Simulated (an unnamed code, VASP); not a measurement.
**One calculation of Al2Cu3, two programs**

```xyz
10
Lattice="4.5289 -2.2648 -0.0087 4.5289 2.2648 -0.0087 -2.3574 0.0000 6.3769" Properties=species:S:1:pos:R:3 pbc="T T T"
Al    2.3335    1.4545    3.4716
Al    3.5122   -1.4545    0.2831
Al    3.1883    1.4545    6.0765
Al    4.3670   -1.4545    2.8880
Cu    0.7090    0.7774    5.4111
Cu    1.8877   -0.7774    2.2226
Cu    4.8128    0.7774    4.1370
Cu    5.9915   -0.7774    0.9485
Cu    2.7609   -0.7798    4.7740
Cu    3.9396    0.7798    1.5856
```

Change from the starting cell: the structure that the rattled cell fell into.

Alike in both runs: functional PBE; k mesh 10 × 10 × 6; occupations gaussian, width 0.1 eV; no spin polarisation.

The unnamed code relaxed the structure, and its values are those at the end. VASP's run is a single point on that final structure, the one shown.

|  | VASP | unnamed code |
| --- | --- | --- |
| version | VASP 6.6.1 | unnamed code |
| potentials or method | VASP PAW PBE potentials, release 64 (Al, Cu) | scalar-relativistic, plane waves, PAW |
| plane-wave cutoff (eV) | 520 | 420 |
| valence electrons in the cell | 78 | 126 |

|  | VASP | unnamed code | unnamed code less VASP |
| --- | --- | --- | --- |
| gap on the k mesh at the Fermi level (eV) | none | none | - |
| pressure (GPa) | 0.3 | 0.0 | -0.27 |
| rms of the force components (eV/Å) | 0.004 | 0.002 | -0.0011 |

A gap of «none» marks a metal or a gap that the smearing closes. The functional is the same, so the differences come from potentials, cutoffs and numerics. VASP's potentials hold 78 valence electrons a cell and the unnamed code's 126, so a difference there can come from the potentials and not from the codes.

How long it took:

- unnamed code: 204 s of wall time on 1 thread of an Intel Xeon Gold 6455B (Sapphire Rapids), started by `dft run input.yaml --threads 1 --pin off --max-ram 3072MiB --backend cpu --events-out ev --progress --plain --runs-dir out`.

Each time is that of a single run on a host shared with other jobs, which can slow it. The unnamed code's time covers its whole relaxation, of 4 steps. The unnamed code was a development build.
